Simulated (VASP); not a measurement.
# WS2 in VASP: a series of runs

WS2 is run at these levels: PBE+D3(BJ), PBE; tasks: single point.

All numbers are computed with VASP 6.6.1; they aren't measurements. Logs are shortened: lines on timing, memory, paths and dates and some standing lists are left out, and cuts for length are marked.

## (1) The cell of the first run

The cell holds a slab with vacuum, 3 atoms: a = 3.223 Å, b = 3.223 Å, c = 32.000 Å, α = 90.00°, β = 90.00°, γ = 120.00°.

## (2) Single point, PBE+D3(BJ) (biaxial strain +0.020, then relaxed in part)

INCAR

```
PREC     = Accurate       # precision mode
ENCUT    = 400            # plane-wave cutoff, eV
EDIFF    = 1E-6           # SCF threshold, eV
ISMEAR   = 0              # smearing method
SIGMA    = 0.02           # smearing width, eV
LREAL    = False          # projectors in reciprocal space
LASPH    = True           # aspherical terms in the spheres
NELM     = 120            # most SCF steps
ALGO     = Normal         # electronic algorithm
ISIF     = 2              # what is computed and relaxed
LWAVE    = False          # write WAVECAR
LCHARG   = False          # write CHGCAR
LDIPOL   = True         
IDIPOL   = 3            
DIPOL    = 0.5 0.5 0.500
GGA      = PE             # functional
IVDW     = 12             # dispersion correction
NBANDS   = 20             # bands
GGA_COMPAT= False        
NELMDL   = -8
```

KPOINTS

```
regular mesh
0
Gamma
  12 12 1
```

POSCAR

```
WS2
1.0
    3.2226729601      0.0000000000      0.0000000000
   -1.6113364800      2.7909166516      0.0000000000
    0.0000000000      0.0000000000     32.0000000000
W S
1 2
Direct
    0.0000000000      0.0000000000      0.5000000000
    0.3333333333      0.6666666667      0.5485577709
    0.3333333333      0.6666666667      0.4514422291
```

Potentials or basis: VASP PAW PBE potentials, release 64 (W_sv, S).

The run is started by

```
cat potpaw_PBE.64/W_sv/POTCAR potpaw_PBE.64/S/POTCAR > POTCAR
mpirun -np 1 vasp_std > vasp.out
```

OUTCAR:

```text
PREC = Accurate
   ENCUT = 400
   EDIFF = 1E-6
   ISMEAR = 0
   LREAL = False
   LASPH = True
   NELM = 120
   ISIF = 2
   GGA = PE
   IVDW = 12
   NELMDL = -8
 IVDW          = 12

 ion  position               nearest neighbor table
   1  0.000  0.000  0.500-   2 2.42   3 2.42   2 2.42   3 2.42   2 2.42   3 2.42
   2  0.333  0.667  0.549-   1 2.42   1 2.42   1 2.42
   3  0.333  0.667  0.451-   1 2.42   1 2.42   1 2.42

  LATTYP: Found a hexagonal cell.
 ALAT       =     3.2226729601
 C/A-ratio  =     9.9296454826

  Lattice vectors:

 A1 = (   3.2226729601,   0.0000000000,   0.0000000000)
 A2 = (  -1.6113364800,   2.7909166516,   0.0000000000)
 A3 = (   0.0000000000,   0.0000000000,  32.0000000000)

Analysis of symmetry for initial positions (statically):
=====================================================================
 Subroutine PRICEL returns:
 Original cell was already a primitive cell.

 Routine SETGRP: Setting up the symmetry group for a
 hexagonal supercell.

 Subroutine GETGRP returns: Found 12 space group operations
 (whereof 12 operations were pure point group operations)
 out of a pool of 24 trial point group operations.

The static configuration has the point symmetry D_3h.

Analysis of symmetry for dynamics (positions and initial velocities):
=====================================================================
 Subroutine PRICEL returns:
 Original cell was already a primitive cell.

 Routine SETGRP: Setting up the symmetry group for a
 hexagonal supercell.

 Subroutine GETGRP returns: Found 12 space group operations
 (whereof 12 operations were pure point group operations)
 out of a pool of 24 trial point group operations.

The dynamic configuration has the point symmetry D_3h.

 Subroutine INISYM returns: Found 12 space group operations
 (whereof 12 operations are pure point group operations),
 and found     1 'primitive' translations

----------------------------------------------------------------------------------------

                                     Primitive cell

  volume of cell :     287.8148

  direct lattice vectors                    reciprocal lattice vectors
     3.222672960  0.000000000  0.000000000     0.310301421  0.179152609  0.000000000
    -1.611336480  2.790916652  0.000000000     0.000000000  0.358305218  0.000000000
     0.000000000  0.000000000 32.000000000     0.000000000  0.000000000  0.031250000

  length of vectors
     3.222672960  3.222672960 32.000000000     0.358305218  0.358305218  0.031250000

  position of ions in fractional coordinates (direct lattice)
     0.000000000  0.000000000  0.500000000
     0.333333333  0.666666667  0.548557771
     0.333333333  0.666666667  0.451442229

  ion indices of the primitive-cell ions
   primitive index   ion index
                 1           1
                 2           2
                 3           3

----------------------------------------------------------------------------------------

 KPOINTS: regular mesh

Automatic generation of k-mesh.
 Grid dimensions read from file:
 generate k-points for:   12   12    1

 Generating k-lattice:

  Cartesian coordinates                     Fractional coordinates (reciprocal lattice)
     0.025858452  0.014929384  0.000000000     0.083333333 -0.000000000  0.000000000
     0.000000000  0.029858768  0.000000000     0.000000000  0.083333333  0.000000000
     0.000000000  0.000000000  0.031250000     0.000000000  0.000000000  1.000000000

  Length of vectors
     0.029858768  0.029858768  0.031250000

  Shift w.r.t. Gamma in fractional coordinates (k-lattice)
     0.000000000  0.000000000  0.000000000

 Subroutine IBZKPT returns following result:
 ===========================================

 Found     19 irreducible k-points:

 Following reciprocal coordinates:
            Coordinates               Weight
  0.000000  0.000000  0.000000      1.000000
  0.083333  0.000000  0.000000      6.000000
  0.166667  0.000000  0.000000      6.000000
  0.250000  0.000000  0.000000      6.000000
  0.333333  0.000000  0.000000      6.000000
  0.416667 -0.000000  0.000000      6.000000
[... 11 lines left out ...]
  0.333333  0.250000  0.000000     12.000000
  0.333333  0.333333  0.000000      2.000000
   k-points           NKPTS =     19   k-points in BZ     NKDIM =     19   number of bands    NBANDS=     20
   number of dos      NEDOS =    301   number of ions     NIONS =      3
   total plane-waves  NPLWV = 120960
   dimension x,y,z NGX =    24 NGY =   24 NGZ =  210
   dimension x,y,z NGXF=    48 NGYF=   48 NGZF=  420
   ions per type =               1   2
   NGX,Y,Z   is equivalent  to a cutoff of  12.38, 12.38, 10.91 a.u.
   NGXF,Y,Z  is equivalent  to a cutoff of  24.76, 24.76, 21.82 a.u.
 SYSTEM =  unknown system
   PREC   = accura    normal or accurate (medium, high low for compatibility)
   ISTART =      0    job   : 0-new  1-cont  2-samecut
   ICHARG =      2    charge: 1-file 2-atom 10-const
   ISPIN  =      1    spin polarized calculation?
   LNONCOLLINEAR =      F non collinear calculations
   LSORBIT =      F    spin-orbit coupling
   LASPH  =      T    aspherical Exc in radial PAW
   ENCUT  =  400.0 eV  29.40 Ry    5.42 a.u.   5.26  5.26 52.18*2*pi/ulx,y,z
   NELM   =    120;   NELMIN=  2; NELMDL= -8     # of ELM steps
   EDIFF  = 0.1E-05   stopping-criterion for ELM
   LREAL  =      F    real-space projection
   EDIFFG = 0.1E-04   stopping-criterion for IOM
   NSW    =      0    number of steps for IOM
   IBRION =     -1    ionic relax: 0-MD 1-quasi-New 2-CG
   NFREE  =      0    steps in history (QN), initial steepest desc. (CG)
   ISIF   =      2    stress and relaxation
   ISYM   =      2    0-nonsym 1-usesym 2-fastsym
   POTIM  = 0.5000    time-step for ionic-motion
   TEBEG  =    0.0;   TEEND  =   0.0 temperature during run
   PSTRESS=    0.0 pullay stress
   NELECT =      26.0000    total number of electrons
   NUPDOWN=      -1.0000    fix difference up-down
   EMIN   =  10.00;   EMAX   =-10.00  energy-range for DOS
   EFERMI =   0.00;   METHOD = LEGACY
   ISMEAR =     0;   SIGMA  =   0.02  broadening in eV -4-tet -1-fermi 0-gaus
   EFERMI_NEDOS =   21; number of points for ismear=-14 and -15
   IALGO  =     38    algorithm
   IMIX   =      4    mixing-type and parameters
     AMIX     =   0.40;   BMIX     =  1.00
     AMIX_MAG =   1.60;   BMIX_MAG =  1.00
  volume/ion in A,a.u.               =      95.94       647.42
  Fermi-wavevector in a.u.,A,eV,Ry     =   0.734562  1.388120  7.341443  0.539581
  Thomas-Fermi vector in A             =   1.827545
   LORBIT       =      0    0 simple, 1 ext, 2 COOP (PROOUT), +10 PAW based schemes
   GGA     = PE    functional components
   LHFCALC =     F    Hartree Fock is set to
   AEXX    =    0.0000 exact exchange contribution
   IVDW    =    12    specifies the selected vdW correction
   LEPSILON=     F    determine dielectric tensor
   LRPA    =     F    only Hartree local field effects (RPA)
 non-spin polarized calculation
 Gauss-broadening in eV      SIGMA  =   0.02
  energy-cutoff  :      400.00
  volume of cell :      287.81
 maximum number of plane-waves:      5261
 NGX is ok and might be reduce to    24
   NGX = 11   NGY = 11   NGZ =105

 dipolmoment           0.000000      0.000000      0.000000 electrons x Angstroem

 number of electron      26.0000001 magnetization

 dipolmoment           0.000000      0.000000     -0.000000 electrons x Angstroem

 Free energy of the ion-electron system (eV)
  ---------------------------------------------------
  ext. energy  EPLUGINS =         0.00000000
  ---------------------------------------------------
  free energy    TOTEN  =       -23.66094258 eV

  energy without entropy =      -23.66094258  energy(sigma->0) =      -23.66094258

 E-fermi :  -2.9982     XC(G=0):  -2.4082

 val. band max:       -3.3028049930   @ k =   0.0000   0.0000   0.0000
 cond. band min:      -1.7646283255   @ k =   0.3333   0.3333   0.0000
 fundamental gap:      1.5381766676
 Fermi energy:        -2.9981585146

 k-point     1 :       0.0000    0.0000    0.0000
  band No.  band energies     occupation
      1     -77.4828      2.00000
      2     -41.6873      2.00000
      3     -41.5802      2.00000
      4     -41.5802      2.00000
      5     -18.0451      2.00000
      6     -16.3977      2.00000
[... 12 lines left out ...]
     19       1.9755      0.00000
     20       2.1462      0.00000

 k-point     2 :       0.0833    0.0000    0.0000
  band No.  band energies     occupation
      1     -77.4818      2.00000
      2     -41.6838      2.00000
      3     -41.6002      2.00000
      4     -41.5849      2.00000
      5     -17.9364      2.00000
      6     -16.3595      2.00000
[... 12 lines left out ...]
     19       2.1098      0.00000
     20       2.4012      0.00000

 k-point     3 :       0.1667    0.0000    0.0000
  band No.  band energies     occupation
      1     -77.4793      2.00000
      2     -41.6741      2.00000
      3     -41.6542      2.00000
      4     -41.5976      2.00000
      5     -17.6272      2.00000
      6     -16.2513      2.00000
[... 12 lines left out ...]
     19       2.4996      0.00000
     20       2.9037      0.00000

 k-point     4 :       0.2500    0.0000    0.0000
  band No.  band energies     occupation
      1     -77.4758      2.00000
      2     -41.7271      2.00000
      3     -41.6608      2.00000
      4     -41.6148      2.00000
      5     -17.1694      2.00000
      6     -16.0928      2.00000
[... 12 lines left out ...]
     19       3.1086      0.00000
     20       3.5630      0.00000

 k-point     5 :       0.3333    0.0000    0.0000
  band No.  band energies     occupation
      1     -77.4723      2.00000
      2     -41.7991      2.00000
      3     -41.6475      2.00000
      4     -41.6320      2.00000
      5     -16.6553      2.00000
      6     -15.9196      2.00000
[... 12 lines left out ...]
     19       3.8075      0.00000
     20       3.8310      0.00000

 k-point     6 :       0.4167   -0.0000    0.0000
  band No.  band energies     occupation
      1     -77.4698      2.00000
      2     -41.8512      2.00000
      3     -41.6446      2.00000
      4     -41.6377      2.00000
      5     -16.2265      2.00000
      6     -15.7813      2.00000
[... 12 lines left out ...]
     19       4.1803      0.00000
     20       4.2084      0.00000

 k-point     7 :       0.5000    0.0000    0.0000
  band No.  band energies     occupation
      1     -77.4689      2.00000
      2     -41.8702      2.00000
      3     -41.6491      2.00000
      4     -41.6342      2.00000
      5     -16.0540      2.00000
      6     -15.7278      2.00000
[... 12 lines left out ...]
     19       4.2792      0.00000
     20       4.4825      0.00000
[... 162 lines left out ...]
 k-point    15 :       0.3333    0.1667    0.0000
  band No.  band energies     occupation
      1     -77.4689      2.00000
      2     -41.8340      2.00000
      3     -41.6865      2.00000
      4     -41.6342      2.00000
      5     -16.0744      2.00000
      6     -15.7110      2.00000
[... 12 lines left out ...]
     19       4.7741      0.00000
     20       5.0176      0.00000

 k-point    16 :       0.4167    0.1667    0.0000
  band No.  band energies     occupation
      1     -77.4681      2.00000
      2     -41.8466      2.00000
      3     -41.6944      2.00000
      4     -41.6311      2.00000
      5     -15.9231      2.00000
      6     -15.6597      2.00000
[... 12 lines left out ...]
     19       5.1258      0.00000
     20       5.7120      0.00000

 k-point    17 :       0.2500    0.2500    0.0000
  band No.  band energies     occupation
      1     -77.4689      2.00000
      2     -41.8169      2.00000
      3     -41.7040      2.00000
      4     -41.6342      2.00000
      5     -16.0810      2.00000
      6     -15.7053      2.00000
[... 12 lines left out ...]
     19       4.5672      0.00000
     20       5.0119      0.00000

 k-point    18 :       0.3333    0.2500    0.0000
  band No.  band energies     occupation
      1     -77.4676      2.00000
      2     -41.8205      2.00000
      3     -41.7331      2.00000
      4     -41.6293      2.00000
      5     -15.8474      2.00000
      6     -15.6181      2.00000
[... 12 lines left out ...]
     19       4.2683      0.00000
     20       5.6753      0.00000

 k-point    19 :       0.3333    0.3333    0.0000
  band No.  band energies     occupation
      1     -77.4671      2.00000
      2     -41.7979      2.00000
      3     -41.7678      2.00000
      4     -41.6275      2.00000
      5     -15.7627      2.00000
      6     -15.5813      2.00000
[... 12 lines left out ...]
     19       3.5653      0.00000
     20       5.9033      0.00000

------------------------ aborting loop because EDIFF is reached ----------------------------------------

 vacuum level on the upper side and lower side of the slab       (xc-potential included)        -0.010        -0.010

 Edisp (eV)   -0.89584

 E8    (eV) :    -0.4030

  FORCE on cell =-STRESS in cart. coord.  units (eV):
  Direction    XX          YY          ZZ          XY          YZ          ZX
  --------------------------------------------------------------------------------------
  -------------------------------------------------------------------------------------
  Total      -1.89943    -1.89943    -0.00421    -0.00000     0.00000    -0.00000
  in kB     -10.57355   -10.57355    -0.02343    -0.00000     0.00000    -0.00000
  external pressure =       -7.06 kB  Pullay stress =        0.00 kB

 VOLUME and BASIS-vectors are now :
 -----------------------------------------------------------------------------
  energy-cutoff  :      400.00
  volume of cell :      287.81
      direct lattice vectors                 reciprocal lattice vectors
     3.222672960  0.000000000  0.000000000     0.310301421  0.179152609  0.000000000
    -1.611336480  2.790916652  0.000000000     0.000000000  0.358305218  0.000000000
     0.000000000  0.000000000 32.000000000     0.000000000  0.000000000  0.031250000

 POSITION                                       TOTAL-FORCE (eV/Angst)
 -----------------------------------------------------------------------------------
      0.00000      0.00000     16.00000         0.000000      0.000000      0.000000
     -0.00000      1.86061     17.55385        -0.000000      0.000000      0.007081
     -0.00000      1.86061     14.44615        -0.000000     -0.000000     -0.007081
 -----------------------------------------------------------------------------------
    total drift:                                0.000000     -0.000000     -0.000000

  FREE ENERGIE OF THE ION-ELECTRON SYSTEM (eV)
  ---------------------------------------------------
  free  energy   TOTEN  =       -24.5567813035 eV

  energy  without entropy=      -24.5567813035  energy(sigma->0) =      -24.55678130

 vacuum level on the upper side and lower side of the slab         2.322         2.322
```

It took 1.8 min on 1 thread of Intel Xeon 8481C, shared host; peak memory 0.36 GiB.

What came out:

| Property | Result |
| --- | --- |
| Free energy | -24.5568 eV |
| Largest force | 0.007 eV/Å |
| Band gap on the k mesh | 1.54 eV (least direct gap 1.66 eV) |
| Dispersion energy per atom | -0.299 eV |

Forces in eV/Å, atoms in the order of the input:
```
W    0.000  0.000  0.000
S    0.000  0.000  0.007
S    0.000  0.000 -0.007
```

Caveat: the cell differs from its parent crystal (biaxial strain +0.020, then relaxed in part); spin-orbit coupling is left out, which moves the levels of the heavy elements.

## (3) Single point, PBE

This run uses another cell than the first one.

INCAR

```
  ALGO = Normal
  DIPOL = 0.5 0.5 0.500
  EDIFF = 1E-6
  ENCUT = 400
  GGA = PE
  GGA_COMPAT = False
  IDIPOL = 3
  ISIF = 2
  ISMEAR = 0
  LASPH = True
  LCHARG = True
  LDIPOL = True
  LELF = True
  LREAL = False
  LVACPOTAV = True
  LVHAR = True
  LWAVE = False
  NBANDS = 20
  NELM = 120
  NELMDL = -8
  PREC = Accurate
  SIGMA = 0.02
```

KPOINTS

```
k-points
0
Gamma
  12 12 1
```

POSCAR

```
WS2
1.0
    3.1594832942      0.0000000000      0.0000000000
   -1.5797416471      2.7361927956      0.0000000000
    0.0000000000      0.0000000000     32.0000000000
W S
1 2
Direct
    0.0000000000      0.0000000000      0.5000000000
    0.3333333333      0.6666666667      0.5492465701
    0.3333333333      0.6666666667      0.4507534299
```

Potentials or basis: VASP PAW PBE potentials, release 64 (W_sv, S).

The run is started by

```
cat potpaw_PBE.64/W_sv/POTCAR potpaw_PBE.64/S/POTCAR > POTCAR
mpirun -np 1 vasp_std > vasp.out
```

It took 2.1 min on 1 thread of Intel Xeon 8481C, shared host; peak memory 0.35 GiB.

It converged, with:

```yaml
Free_energy: -23.6645 eV
Largest_force: 0.108 eV/Å
Band_gap_on_the_k_mesh: 1.92 eV
Ionisation_potential_of_the_upper_face: 5.65 eV
```

Forces in eV/Å, atoms in the order of the input:
```
W    0.000  0.000  0.000
S    0.000  0.000  0.108
S    0.000  0.000 -0.108
```

Levels at points of the mesh, in eV from the valence-band top:
```csv
k point,band 11,band 12,band 13,band 14,band 15,band 16
"(0.00, 0.00, 0.00)",-1.57,-1.57,-0.14,2.94,2.94,3.07
"(0.50, 0.00, 0.00)",-2.22,-1.22,-0.96,2.95,3.37,4.06
```

Caveat: spin-orbit coupling is left out, which moves the levels of the heavy elements.
